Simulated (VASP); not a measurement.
Input of a VASP 6.6.1 run:

The input INCAR:

```
SYSTEM = Li4Zn2Sn2Se7S
ALGO = Normal ; EDIFF = 1E-6
ENCUT = 520 ; GGA = PE
ISIF = 2 ; ISMEAR = 0
LASPH = .TRUE. ; LCHARG = .FALSE.
LREAL = Auto ; LWAVE = .FALSE.
NBANDS = 70 ; NELM = 100
PREC = Accurate ; SIGMA = 0.1
```

Contents of KPOINTS:

```
k-points
0
G
  2 2 2
  0 0 0
```

File POSCAR:

```
Li4Zn2Sn2Se7S
1.0
    6.6784620000     -0.0335330000     -0.0267130000
   -0.0352660000      7.0517560000     -0.0311190000
   -0.0405140000     -0.0368060000      8.3073700000
Li Zn Sn S Se
4 2 2 1 7
Direct
    0.3585713013      0.1752212664      0.3812868845
    0.8835072679      0.8188494563      0.8854512205
    0.4201416904      0.6874533309      0.1456430983
    0.8310630457      0.3305178510      0.6096886948
    0.3452720879      0.6804233575      0.6195317348
    0.8578690611      0.3474949379      0.0956254448
    0.8768605442      0.8302917173      0.3627081042
    0.3850587176      0.1467433508      0.8656504501
    0.5016655473      0.8496323978      0.3886596724
   -0.0116890823      0.1860934478      0.8804150762
    0.4562740951      0.3586497191      0.6200094940
    0.0216815909      0.6694216680      0.1102052651
    0.5211308132      0.8226726716      0.8541234733
    0.9663531807      0.1619363599      0.3530667937
    1.0027407223      0.6676103036      0.6021588755
    0.5234613161      0.3420257565      0.0905274138
```

Potentials or basis: VASP PAW PBE potentials, release 64 (Li_sv, Zn, Sn_d, S, Se).

Launch:

```bash
$ cat potpaw_PBE.64/Li_sv/POTCAR potpaw_PBE.64/Zn/POTCAR potpaw_PBE.64/Sn_d/POTCAR potpaw_PBE.64/S/POTCAR potpaw_PBE.64/Se/POTCAR > POTCAR
$ mpirun -np 1 vasp_std > vasp.out
```

(1) What does it give for the largest force?

(2) Estimate the band gap on the k mesh.

Results:

(1) 2.112 eV/Å.

(2) 1.52 eV.

Caveat: the k points lie up to 0.47 Å⁻¹ apart; spin-orbit coupling is left out, which moves the levels of the heavy elements.

Time and hardware: the PBE single point behind this (16 atoms in its input) needed 3.1 min on one MPI rank of Intel Xeon 6975P-C (Granite Rapids). The host was shared, so the time is rough.
